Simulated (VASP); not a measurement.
Crystal: Co.

```
Co
1.0
     2.42715    0.00000    0.00000
    -1.21357    2.10197    0.00000
     0.00000    0.00000    3.91265
Co
2
Direct
  0.33333 0.66667 0.25000
  0.66667 0.33333 0.75000
```

Base run:

* Program: VASP 6.6.1
* Functional: r2SCAN
* Potentials or basis: VASP PAW PBE potentials, release 64 (Co)
* Cutoff: 660 eV
* k mesh: 15 × 15 × 8
* Occupations: fermi-dirac, width 0.03 eV
* Spin: no spin polarisation

Its results: band gap on the k mesh zero (bands 9 and 10 overlap by 1.69 eV); pressure -0.8 GPa.

The run is repeated on the same cell with these changes: occupations from fermi-dirac, width 0.03 eV to fermi-dirac, width 1 eV. What comes out?

Band gap on the k mesh zero (bands 9 and 10 overlap by 1.72 eV); pressure 33.5 GPa.

Caveats: the PAW data sets were made with another functional, which shifts forces and pressure a little; the run has no spin polarisation; the cell stands under pressure (at least some runs); so wide a smearing shifts energies and pressures (at least some runs).

Of two timed runs behind this (r2SCAN single point; inputs of 2 atoms), the shorter took 99 s of wall time and the longer 2.3 min, on one MPI rank of Intel Xeon 8481C. Launch command: `mpirun -np 1 vasp_std > vasp.out`. The hosts were shared, so the times are rough.
